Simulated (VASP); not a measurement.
# Zr (P6_3/mmc) in VASP: single point with PBEsol

Aim: the single point of Zr with PBEsol.

Program: VASP 6.6.1. These are calculated values, not measurements. Logs are shortened: lines on timing, memory, paths and dates and some standing lists are left out, and cuts for length are marked.

## 1. The cell of the first run

It takes space group P6_3/mmc (No. 194, hexagonal). Conventional cell: a = 3.196 Å, b = 3.196 Å, c = 5.090 Å, α = 90.00°, β = 90.00°, γ = 120.00°. Within 4.1 Å of Zr (site symmetry -6m2) lie 12 Zr at 3.14 to 3.20 Å.

## 2. Single point, PBEsol

Contents of INCAR:

```
PREC = Accurate ; ENCUT = 500
EDIFF = 1E-6 ; ISMEAR = 0
SIGMA = 0.02 ; LREAL = F
LASPH = T ; NELM = 120
ALGO = Normal ; ISIF = 2
LWAVE = F ; LCHARG = F
GGA = PS ; NBANDS = 19
GGA_COMPAT = F
```

Contents of KPOINTS:

```
regular mesh
0
Gamma
  8 8 5
```

Contents of POSCAR:

```
Zr
1.0
    3.1960223091      0.0000000000      0.0000000000
   -1.5980111546      2.7678365108      0.0000000000
    0.0000000000      0.0000000000      5.0897050820
Zr
2
Direct
    0.3333333333      0.6666666667      0.2500000000
    0.6666666667      0.3333333333      0.7500000000
```

Potentials or basis: VASP PAW PBE potentials, release 64 (Zr_sv).

Command:

```bash
$ cat potpaw_PBE.64/Zr_sv/POTCAR > POTCAR
$ mpirun -np 1 vasp_std > vasp.out
```

OUTCAR:

```text
PREC = Accurate
   ENCUT = 500
   EDIFF = 1E-6
   ISMEAR = 0
   LREAL = F
   LASPH = T
   NELM = 120
   ISIF = 2
   GGA = PS

 ion  position               nearest neighbor table
   1  0.333  0.667  0.250-   2 3.14   2 3.14   2 3.14   2 3.14   2 3.14   2 3.14
   2  0.667  0.333  0.750-   1 3.14   1 3.14   1 3.14   1 3.14   1 3.14   1 3.14

  LATTYP: Found a hexagonal cell.
 ALAT       =     3.1960223091
 C/A-ratio  =     1.5925123762

  Lattice vectors:

 A1 = (   3.1960223091,   0.0000000000,   0.0000000000)
 A2 = (  -1.5980111546,   2.7678365108,   0.0000000000)
 A3 = (   0.0000000000,   0.0000000000,   5.0897050820)

Analysis of symmetry for initial positions (statically):
=====================================================================
 Subroutine PRICEL returns:
 Original cell was already a primitive cell.

 Routine SETGRP: Setting up the symmetry group for a
 hexagonal supercell.

 Subroutine GETGRP returns: Found 24 space group operations
 (whereof 12 operations were pure point group operations)
 out of a pool of 24 trial point group operations.

The static configuration has the point symmetry D_3d.
 The point group associated with its full space group is D_6h.

Analysis of symmetry for dynamics (positions and initial velocities):
=====================================================================
 Subroutine PRICEL returns:
 Original cell was already a primitive cell.

 Routine SETGRP: Setting up the symmetry group for a
 hexagonal supercell.

 Subroutine GETGRP returns: Found 24 space group operations
 (whereof 12 operations were pure point group operations)
 out of a pool of 24 trial point group operations.

The dynamic configuration has the point symmetry D_3d.
 The point group associated with its full space group is D_6h.

 Subroutine INISYM returns: Found 24 space group operations
 (whereof 12 operations are pure point group operations),
 and found     1 'primitive' translations

----------------------------------------------------------------------------------------

                                     Primitive cell

  volume of cell :      45.0239

  direct lattice vectors                    reciprocal lattice vectors
     3.196022309  0.000000000  0.000000000     0.312888930  0.180646508  0.000000000
    -1.598011155  2.767836511  0.000000000     0.000000000  0.361293016  0.000000000
     0.000000000  0.000000000  5.089705082     0.000000000  0.000000000  0.196475038

  length of vectors
     3.196022309  3.196022309  5.089705082     0.361293016  0.361293016  0.196475038

  position of ions in fractional coordinates (direct lattice)
     0.333333333  0.666666667  0.250000000
     0.666666667  0.333333333  0.750000000

  ion indices of the primitive-cell ions
   primitive index   ion index
                 1           1
                 2           2

----------------------------------------------------------------------------------------

 KPOINTS: regular mesh

Automatic generation of k-mesh.
 Grid dimensions read from file:
 generate k-points for:    8    8    5

 Generating k-lattice:

  Cartesian coordinates                     Fractional coordinates (reciprocal lattice)
     0.039111116  0.022580813  0.000000000     0.125000000 -0.000000000  0.000000000
     0.000000000  0.045161627  0.000000000     0.000000000  0.125000000  0.000000000
     0.000000000  0.000000000  0.039295008     0.000000000  0.000000000  0.200000000

  Length of vectors
     0.045161627  0.045161627  0.039295008

  Shift w.r.t. Gamma in fractional coordinates (k-lattice)
     0.000000000  0.000000000  0.000000000

 Subroutine IBZKPT returns following result:
 ===========================================

 Found     30 irreducible k-points:

 Following reciprocal coordinates:
            Coordinates               Weight
  0.000000  0.000000  0.000000      1.000000
  0.125000  0.000000  0.000000      6.000000
  0.250000  0.000000  0.000000      6.000000
  0.375000 -0.000000  0.000000      6.000000
  0.500000  0.000000  0.000000      3.000000
  0.125000  0.125000  0.000000      6.000000
[... 16 lines left out ...]
  0.250000  0.000000  0.400000     12.000000
  0.375000 -0.000000  0.400000     12.000000
 [... further k-points ...]
   k-points           NKPTS =     30   k-points in BZ     NKDIM =     30   number of bands    NBANDS=     19
   number of dos      NEDOS =    301   number of ions     NIONS =      2
   total plane-waves  NPLWV =  23040
   dimension x,y,z NGX =    24 NGY =   24 NGZ =   40
   dimension x,y,z NGXF=    48 NGYF=   48 NGZF=   80
   ions per type =               2
   NGX,Y,Z   is equivalent  to a cutoff of  12.48, 12.48, 13.07 a.u.
   NGXF,Y,Z  is equivalent  to a cutoff of  24.97, 24.97, 26.13 a.u.
 SYSTEM =  unknown system
   PREC   = accura    normal or accurate (medium, high low for compatibility)
   ISTART =      0    job   : 0-new  1-cont  2-samecut
   ICHARG =      2    charge: 1-file 2-atom 10-const
   ISPIN  =      1    spin polarized calculation?
   LNONCOLLINEAR =      F non collinear calculations
   LSORBIT =      F    spin-orbit coupling
   LASPH  =      T    aspherical Exc in radial PAW
   ENCUT  =  500.0 eV  36.75 Ry    6.06 a.u.   5.83  5.83  9.28*2*pi/ulx,y,z
   NELM   =    120;   NELMIN=  2; NELMDL= -5     # of ELM steps
   EDIFF  = 0.1E-05   stopping-criterion for ELM
   LREAL  =      F    real-space projection
   EDIFFG = 0.1E-04   stopping-criterion for IOM
   NSW    =      0    number of steps for IOM
   IBRION =     -1    ionic relax: 0-MD 1-quasi-New 2-CG
   NFREE  =      0    steps in history (QN), initial steepest desc. (CG)
   ISIF   =      2    stress and relaxation
   ISYM   =      2    0-nonsym 1-usesym 2-fastsym
   POTIM  = 0.5000    time-step for ionic-motion
   TEBEG  =    0.0;   TEEND  =   0.0 temperature during run
   PSTRESS=    0.0 pullay stress
   NELECT =      24.0000    total number of electrons
   NUPDOWN=      -1.0000    fix difference up-down
   EMIN   =  10.00;   EMAX   =-10.00  energy-range for DOS
   EFERMI =   0.00;   METHOD = LEGACY
   ISMEAR =     0;   SIGMA  =   0.02  broadening in eV -4-tet -1-fermi 0-gaus
   EFERMI_NEDOS =   21; number of points for ismear=-14 and -15
   IALGO  =     38    algorithm
   IMIX   =      4    mixing-type and parameters
     AMIX     =   0.40;   BMIX     =  1.00
     AMIX_MAG =   1.60;   BMIX_MAG =  1.00
  volume/ion in A,a.u.               =      22.51       151.92
  Fermi-wavevector in a.u.,A,eV,Ry     =   1.327387  2.508398 23.972877  1.761957
  Thomas-Fermi vector in A             =   2.456703
   LORBIT       =      0    0 simple, 1 ext, 2 COOP (PROOUT), +10 PAW based schemes
   GGA     = PS    functional components
   LHFCALC =     F    Hartree Fock is set to
   AEXX    =    0.0000 exact exchange contribution
   IVDW    =     0    specifies the selected vdW correction
   LEPSILON=     F    determine dielectric tensor
   LRPA    =     F    only Hartree local field effects (RPA)
 non-spin polarized calculation
 Gauss-broadening in eV      SIGMA  =   0.02
  energy-cutoff  :      500.00
  volume of cell :       45.02
 maximum number of plane-waves:      1162
 NGX is ok and might be reduce to    24

 number of electron      24.0000000 magnetization

 Free energy of the ion-electron system (eV)
  ---------------------------------------------------
  ext. energy  EPLUGINS =         0.00000000
  ---------------------------------------------------
  free energy    TOTEN  =       -18.15744294 eV

  energy without entropy =      -18.15644470  energy(sigma->0) =      -18.15694382

 E-fermi :   9.3232     XC(G=0): -11.3572

 val. band max:        9.2930501917   @ k =   0.0000   0.0000   0.4000
 cond. band min:       9.3311810724   @ k =   0.1250   0.0000   0.0000
 fundamental gap:      0.0381308807
 Fermi energy:         9.3232025146

 k-point     1 :       0.0000    0.0000    0.0000
  band No.  band energies     occupation
      1     -39.4342      2.00000
      2     -39.2548      2.00000
      3     -18.0469      2.00000
      4     -17.0776      2.00000
      5     -17.0776      2.00000
      6     -16.9194      2.00000
[... 11 lines left out ...]
     18      11.4327      0.00000
     19      13.8452      0.00000

 k-point     2 :       0.1250    0.0000    0.0000
  band No.  band energies     occupation
      1     -39.4141      2.00000
      2     -39.2466      2.00000
      3     -17.9942      2.00000
      4     -17.1934      2.00000
      5     -17.1151      2.00000
      6     -17.0385      2.00000
[... 11 lines left out ...]
     18      11.2224      0.00000
     19      14.1113      0.00000

 k-point     3 :       0.2500    0.0000    0.0000
  band No.  band energies     occupation
      1     -39.3631      2.00000
      2     -39.2290      2.00000
      3     -17.8518      2.00000
      4     -17.4720      2.00000
      5     -17.3104      2.00000
      6     -17.2001      2.00000
[... 11 lines left out ...]
     18      12.3191      0.00000
     19      14.5029      0.00000

 k-point     4 :       0.3750   -0.0000    0.0000
  band No.  band energies     occupation
      1     -39.3053      2.00000
      2     -39.2174      2.00000
      3     -17.7473      2.00000
      4     -17.6689      2.00000
      5     -17.5641      2.00000
      6     -17.2800      2.00000
[... 11 lines left out ...]
     18      13.7884      0.00000
     19      14.7190      0.00000

 k-point     5 :       0.5000    0.0000    0.0000
  band No.  band energies     occupation
      1     -39.2763      2.00000
      2     -39.2177      2.00000
      3     -17.8597      2.00000
      4     -17.6650      2.00000
      5     -17.5605      2.00000
      6     -17.3120      2.00000
[... 11 lines left out ...]
     18      14.7779      0.00000
     19      15.7182      0.00000
[... 334 lines left out ...]
      2     -39.3176      2.00000
      3     -17.6746      2.00000
      4     -17.3256      2.00000
      5     -17.0234      2.00000
      6     -17.0234      2.00000
[... 11 lines left out ...]
     18      12.8830      0.00000
     19      13.6956      0.00000

 k-point    22 :       0.1250    0.0000    0.4000
  band No.  band energies     occupation
      1     -39.3570      2.00000
      2     -39.3052      2.00000
      3     -17.6725      2.00000
      4     -17.3748      2.00000
      5     -17.1104      2.00000
      6     -17.0534      2.00000
[... 11 lines left out ...]
     18      12.8871      0.00000
     19      13.6766      0.00000

 k-point    23 :       0.2500    0.0000    0.4000
  band No.  band energies     occupation
      1     -39.3172      2.00000
      2     -39.2757      2.00000
      3     -17.7225      2.00000
      4     -17.5650      2.00000
      5     -17.2529      2.00000
      6     -17.1238      2.00000
[... 11 lines left out ...]
     18      13.0995      0.00000
     19      13.6893      0.00000

 k-point    24 :       0.3750   -0.0000    0.4000
  band No.  band energies     occupation
      1     -39.2751      2.00000
      2     -39.2479      2.00000
      3     -17.8750      2.00000
      4     -17.7943      2.00000
      5     -17.2769      2.00000
      6     -17.1919      2.00000
[... 11 lines left out ...]
     18      13.7881      0.00000
     19      14.1552      0.00000

 [... further k-points ...]

------------------------ aborting loop because EDIFF is reached ----------------------------------------

  FORCE on cell =-STRESS in cart. coord.  units (eV):
  Direction    XX          YY          ZZ          XY          YZ          ZX
  --------------------------------------------------------------------------------------
  -------------------------------------------------------------------------------------
  Total       -0.1267126     -0.1267126      0.3247014      0.0000000     -0.0000000     -0.0000000
  in kB       -4.5090753     -4.5090753     11.5545191      0.0000000     -0.0000000     -0.0000000
  external PRESSURE =       0.8454562 kB  Pullay stress =       0.0000000 kB

 VOLUME and BASIS-vectors are now :
 -----------------------------------------------------------------------------
  energy-cutoff  :      500.00
  volume of cell :       45.02
      direct lattice vectors                 reciprocal lattice vectors
     3.196022309  0.000000000  0.000000000     0.312888930  0.180646508  0.000000000
    -1.598011155  2.767836511  0.000000000     0.000000000  0.361293016  0.000000000
     0.000000000  0.000000000  5.089705082     0.000000000  0.000000000  0.196475038

 POSITION                                       TOTAL-FORCE (eV/Angst)
 -----------------------------------------------------------------------------------
     -0.00000      1.84522      1.27243        -0.000000      0.000000      0.000000
      1.59801      0.92261      3.81728         0.000000      0.000000      0.000000
 -----------------------------------------------------------------------------------
    total drift:                                0.000000     -0.000000      0.000000

  FREE ENERGIE OF THE ION-ELECTRON SYSTEM (eV)
  ---------------------------------------------------
  free  energy   TOTEN  =       -18.1574429433 eV

  energy  without entropy=      -18.1564446993  energy(sigma->0) =      -18.15694382
```

Wall time 11 s (1 thread of Intel Xeon 8481C, shared host); peak memory 0.16 GiB.

Results:

```
Free energy            : -18.1574 eV
Pressure               : 0.1 GPa
Band gap on the k mesh : zero (bands 12 and 13 overlap by 1.14 eV)
```

Levels at points of the mesh, in eV from the Fermi level:
```tsv
k point	band 10	band 11	band 12	band 13	band 14	band 15
(0.00, 0.00, 0.00)	-3.22	0.78	0.78	0.94	1.24	1.50
(0.50, 0.00, 0.00)	-2.65	-2.33	-0.21	0.43	0.74	1.44
```

Caveat: the PAW data sets were made with another functional, which shifts forces and pressure a little.

The gap in the log of VASP goes by the Fermi energy; the results here count the filled bands.